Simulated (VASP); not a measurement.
# Te2Mo (P6_3/mmc) in VASP: notebook

The runs below take Te2Mo through single point, relaxation of cell and atoms, with PBE, r2SCAN, PBEsol+U.

Everything below comes from runs of VASP 6.6.1. Logs are shortened: lines on timing, memory, paths and dates and some standing lists are left out, and cuts for length are marked.

**What was measured.**

From “Broadband infrared study of pressure-tunable Fano resonance and metallization transition in 2H-MoTe2”, 2022, pmc:9569381, for a bulk crystal of Te2Mo at 300 K: band gap 0.88 ± 0.05 eV (indirect).

The runs below are set against these values where they give the same quantity.

## (1) The cell of the first run

It takes space group P6_3/mmc (No. 194, hexagonal). Conventional cell: a = 3.557 Å, b = 3.557 Å, c = 15.214 Å, α = 90.00°, β = 90.00°, γ = 120.00°. Te (site symmetry 3m) has 3 Mo at 2.74 Å and 7 Te at 3.56 to 3.62 Å within 3.7 Å. Mo (site symmetry -6m2) has 6 Te at 2.74 Å and 6 Mo at 3.56 Å within 3.6 Å.

## (2) Single point, PBE

The input, INCAR:

```
SYSTEM = Te2Mo
ALGO = Normal ; EDIFF = 1E-7
ENCUT = 520 ; GGA = PE
ISIF = 2 ; ISMEAR = -1
LASPH = .True. ; LCHARG = .False.
LREAL = .False. ; LWAVE = .False.
NBANDS = 35 ; NELM = 80
PREC = Accurate ; SIGMA = 0.05
```

The input, KPOINTS:

```
k-points
0
Gamma
  9 9 2
  0 0 0
```

The input, POSCAR:

```
Te2Mo
1.0
    3.5569271185      0.0000000000      0.0000000000
   -1.7784635593      3.0803892441      0.0000000000
    0.0000000000      0.0000000000     15.2135683473
Te Mo
4 2
Direct
    0.6666666667      0.3333333333      0.3688336648
    0.3333333333      0.6666666667      0.8688336648
    0.6666666667      0.3333333333      0.1311663352
    0.3333333333      0.6666666667      0.6311663352
    0.6666666667      0.3333333333      0.7500000000
    0.3333333333      0.6666666667      0.2500000000
```

Potentials or basis: VASP PAW PBE potentials, release 64 (Te, Mo_sv).

The run is started by

```sh
> cat potpaw_PBE.64/Te/POTCAR potpaw_PBE.64/Mo_sv/POTCAR > POTCAR
> mpirun -np 1 vasp_std > vasp.out
```

OUTCAR:

```text
SYSTEM = Te2Mo
   EDIFF = 1E-7
   ENCUT = 520
   GGA = PE
   ISIF = 2
   ISMEAR = -1
   LASPH = .True.
   LREAL = .False.
   NELM = 80
   PREC = Accurate

 ion  position               nearest neighbor table
   1  0.667  0.333  0.369-   6 2.74   6 2.74   6 2.74   3 3.62
   2  0.333  0.667  0.869-   5 2.74   5 2.74   5 2.74   4 3.62
   3  0.667  0.333  0.131-   6 2.74   6 2.74   6 2.74   1 3.62
   4  0.333  0.667  0.631-   5 2.74   5 2.74   5 2.74   2 3.62
   5  0.667  0.333  0.750-   2 2.74   4 2.74   2 2.74   4 2.74   2 2.74   4 2.74
   6  0.333  0.667  0.250-   1 2.74   3 2.74   1 2.74   3 2.74   1 2.74   3 2.74

  LATTYP: Found a hexagonal cell.
 ALAT       =     3.5569271185
 C/A-ratio  =     4.2771661719

  Lattice vectors:

 A1 = (   3.5569271185,   0.0000000000,   0.0000000000)
 A2 = (  -1.7784635593,   3.0803892441,   0.0000000000)
 A3 = (   0.0000000000,   0.0000000000,  15.2135683473)

Analysis of symmetry for initial positions (statically):
=====================================================================
 Subroutine PRICEL returns:
 Original cell was already a primitive cell.

 Routine SETGRP: Setting up the symmetry group for a
 hexagonal supercell.

 Subroutine GETGRP returns: Found 24 space group operations
 (whereof 12 operations were pure point group operations)
 out of a pool of 24 trial point group operations.

The static configuration has the point symmetry D_3d.
 The point group associated with its full space group is D_6h.

Analysis of symmetry for dynamics (positions and initial velocities):
=====================================================================
 Subroutine PRICEL returns:
 Original cell was already a primitive cell.

 Routine SETGRP: Setting up the symmetry group for a
 hexagonal supercell.

 Subroutine GETGRP returns: Found 24 space group operations
 (whereof 12 operations were pure point group operations)
 out of a pool of 24 trial point group operations.

The dynamic configuration has the point symmetry D_3d.
 The point group associated with its full space group is D_6h.

 Subroutine INISYM returns: Found 24 space group operations
 (whereof 12 operations are pure point group operations),
 and found     1 'primitive' translations

----------------------------------------------------------------------------------------

                                     Primitive cell

  volume of cell :     166.6908

[... 96 lines left out ...]
   LREAL  =      F    real-space projection
   EDIFFG = 0.1E-05   stopping-criterion for IOM
   NSW    =      0    number of steps for IOM
   IBRION =     -1    ionic relax: 0-MD 1-quasi-New 2-CG
   NFREE  =      0    steps in history (QN), initial steepest desc. (CG)
   ISIF   =      2    stress and relaxation
   ISYM   =      2    0-nonsym 1-usesym 2-fastsym
   POTIM  = 0.5000    time-step for ionic-motion
   TEBEG  =    0.0;   TEEND  =   0.0 temperature during run
   PSTRESS=    0.0 pullay stress
   NELECT =      52.0000    total number of electrons
   NUPDOWN=      -1.0000    fix difference up-down
   EMIN   =  10.00;   EMAX   =-10.00  energy-range for DOS
   EFERMI =   0.00;   METHOD = LEGACY
   ISMEAR =    -1;   SIGMA  =   0.05  broadening in eV -4-tet -1-fermi 0-gaus
   EFERMI_NEDOS =   21; number of points for ismear=-14 and -15
   IALGO  =     38    algorithm
   IMIX   =      4    mixing-type and parameters
     AMIX     =   0.40;   BMIX     =  1.00
     AMIX_MAG =   1.60;   BMIX_MAG =  1.00
  volume/ion in A,a.u.               =      27.78       187.48
  Fermi-wavevector in a.u.,A,eV,Ry     =   1.110296  2.098155 16.772676  1.232757
  Thomas-Fermi vector in A             =   2.246846
   LORBIT       =      0    0 simple, 1 ext, 2 COOP (PROOUT), +10 PAW based schemes
   GGA     = PE    functional components
   LHFCALC =     F    Hartree Fock is set to
   AEXX    =    0.0000 exact exchange contribution
   IVDW    =     0    specifies the selected vdW correction
   LEPSILON=     F    determine dielectric tensor
   LRPA    =     F    only Hartree local field effects (RPA)
 non-spin polarized calculation
  energy-cutoff  :      520.00
  volume of cell :      166.69
 maximum number of plane-waves:      4556
 NGX is ok and might be reduce to    28

 number of electron      52.0000001 magnetization

 Free energy of the ion-electron system (eV)
  ---------------------------------------------------
  ext. energy  EPLUGINS =         0.00000000
  ---------------------------------------------------
  free energy    TOTEN  =       -36.07519012 eV

  energy without entropy =      -36.07518540  energy(sigma->0) =      -36.07518776

 E-fermi :   7.2004     XC(G=0):  -9.7804

 val. band max:        6.7216931148   @ k =   0.3333   0.3333   0.0000
 cond. band min:       7.7490181343   @ k =   0.3333   0.3333   0.0000
 fundamental gap:      1.0273250195
 Fermi energy:         7.2003639834

 k-point     1 :       0.0000    0.0000    0.0000
  band No.  band energies     occupation
      1     -54.0126      2.00000
      2     -54.0126      2.00000
      3     -28.1574      2.00000
      4     -28.1574      2.00000
      5     -28.0553      2.00000
      6     -28.0553      2.00000
[... 901 lines left out ...]
     34      10.4970      0.00000
     35      11.7038      0.00000

------------------------ aborting loop because EDIFF is reached ----------------------------------------

  FORCE on cell =-STRESS in cart. coord.  units (eV):
  Direction    XX          YY          ZZ          XY          YZ          ZX
  --------------------------------------------------------------------------------------
  -------------------------------------------------------------------------------------
  Total       -0.0122252     -0.0122252      0.1205975      0.0000000      0.0000000      0.0000000
  in kB       -0.1175050     -0.1175050      1.1591438      0.0000000      0.0000000      0.0000000
  external PRESSURE =       0.3080446 kB  Pullay stress =       0.0000000 kB

 VOLUME and BASIS-vectors are now :
 -----------------------------------------------------------------------------
  energy-cutoff  :      520.00
  volume of cell :      166.69
      direct lattice vectors                 reciprocal lattice vectors
     3.556927118  0.000000000  0.000000000     0.281141549  0.162317149  0.000000000
    -1.778463559  3.080389244  0.000000000     0.000000000  0.324634298  0.000000000
     0.000000000  0.000000000 15.213568347     0.000000000  0.000000000  0.065730799

 POSITION                                       TOTAL-FORCE (eV/Angst)
 -----------------------------------------------------------------------------------
      1.77846      1.02680      5.61128         0.000000      0.000000      0.012735
     -0.00000      2.05359     13.21806        -0.000000      0.000000      0.012735
      1.77846      1.02680      1.99551         0.000000      0.000000     -0.012735
     -0.00000      2.05359      9.60229         0.000000      0.000000     -0.012735
      1.77846      1.02680     11.41018        -0.000000     -0.000000      0.000000
     -0.00000      2.05359      3.80339        -0.000000      0.000000      0.000000
 -----------------------------------------------------------------------------------
    total drift:                               -0.000000      0.000000     -0.000000

  FREE ENERGIE OF THE ION-ELECTRON SYSTEM (eV)
  ---------------------------------------------------
  free  energy   TOTEN  =       -36.0751901206 eV

  energy  without entropy=      -36.0751853967  energy(sigma->0) =      -36.07518776
```

stdout:

```text
POSCAR found type information on POSCAR TeMo
 POSCAR found :  2 types and       6 ions
 scaLAPACK will be used
 LDA part: xc-table for (Slater+PW92), standard interpolation
 POSCAR, INCAR and KPOINTS ok, starting setup
 FFT: planning ... GRIDC
 FFT: planning ... GRID_SOFT
 FFT: planning ... GRID
 WAVECAR not read
 entering main loop
```

Wall time 94 s (1 thread of Intel Xeon 6975P-C (Granite Rapids), shared host); peak memory 0.36 GiB.

Results:

- Free energy: -36.0752 eV
- Pressure: 0.0 GPa
- Largest force: 0.013 eV/Å
- Band gap on the k mesh: 1.03 eV

Forces in eV/Å, atoms in the order of the input:
```
Te   0.000  0.000  0.013
Te   0.000  0.000  0.013
Te   0.000  0.000 -0.013
Te   0.000  0.000 -0.013
Mo   0.000  0.000  0.000
Mo   0.000  0.000  0.000
```

Caveat: spin-orbit coupling is left out, which moves the levels of the heavy elements; this functional lacks dispersion, which binds layers or chains, so the pressure and a relaxed spacing across them are unreliable.

## (3) Single point, r2SCAN

This run uses another cell than the first one, of 26.99 Å³/atom.

The input, POSCAR:

```
Te2Mo
1.0
    3.5635026991      0.0000000000      0.0000000000
   -1.7817513495      3.0860838639      0.0000000000
    0.0000000000      0.0000000000     14.7259161877
Te Mo
4 2
Direct
    0.6666666667      0.3333333333      0.3715211183
    0.3333333333      0.6666666667      0.8715211183
    0.6666666667      0.3333333333      0.1284788817
    0.3333333333      0.6666666667      0.6284788817
    0.6666666667      0.3333333333      0.7500000000
    0.3333333333      0.6666666667      0.2500000000
```

The input, INCAR.step1:

```
PREC = Accurate
ENCUT = 520
ISMEAR = -1
SIGMA = 0.05
LREAL = F
LASPH = T
NELM = 60
NBANDS = 35
GGA = PE
ALGO = Normal
EDIFF = 1E-4
LWAVE = T
LCHARG = F
```

The input, INCAR.step2:

```
PREC = Accurate
ENCUT = 520
EDIFF = 1E-6
ISMEAR = -1
SIGMA = 0.05
LREAL = F
LASPH = T
NELM = 60
ALGO = Normal
ISIF = 2
LWAVE = F
LCHARG = F
METAGGA = R2SCAN
LMIXTAU = T
NBANDS = 35
ISTART = 1
```

The input, KPOINTS:

```
Automatic mesh
0
Gamma
  9 9 2
```

Potentials or basis: VASP PAW PBE potentials, release 64 (Te, Mo_sv).

The run is started by

```sh
> cat potpaw_PBE.64/Te/POTCAR potpaw_PBE.64/Mo_sv/POTCAR > POTCAR
> cp INCAR.step1 INCAR
> mpirun -np 1 vasp_std > vasp.out
> cp INCAR.step2 INCAR
> mpirun -np 1 vasp_std > vasp.out
```

It took 4 min on 1 thread of Intel Xeon 6975P-C (Granite Rapids), shared host; peak memory 0.37 GiB.

It converged, with:

```
Free energy            : -155.6663 eV
Pressure               : 0.1 GPa
Largest force          : 0.027 eV/Å
Band gap on the k mesh : 1.05 eV (least direct gap 1.06 eV)
```

Forces on the atoms (eV/Å):
```
Te   0.000  0.000  0.027
Te   0.000  0.000  0.027
Te   0.000  0.000 -0.027
Te   0.000  0.000 -0.027
Mo   0.000  0.000  0.000
Mo   0.000  0.000  0.000
```

Stress tensor (GPa, compression positive):
```
0.09 0.00 0.00
0.00 0.09 0.00
0.00 0.00 0.19
```

Levels at points of the mesh, in eV from the valence-band top:
| k point | band 23 | band 24 | band 25 | band 26 | band 27 | band 28 | band 29 | band 30 |
| --- | --- | --- | --- | --- | --- | --- | --- | --- |
| (0.00, 0.00, 0.00) | -1.08 | -0.79 | -0.71 | 0.00 | 3.05 | 3.05 | 3.11 | 3.11 |
| (0.00, 0.00, 0.50) | -1.09 | -1.09 | -0.15 | -0.15 | 3.08 | 3.08 | 3.08 | 3.08 |

Caveat: the PAW data sets were made with another functional, which shifts forces and pressure a little; spin-orbit coupling is left out, which moves the levels of the heavy elements.

(Part 1 of 2 ends here.)
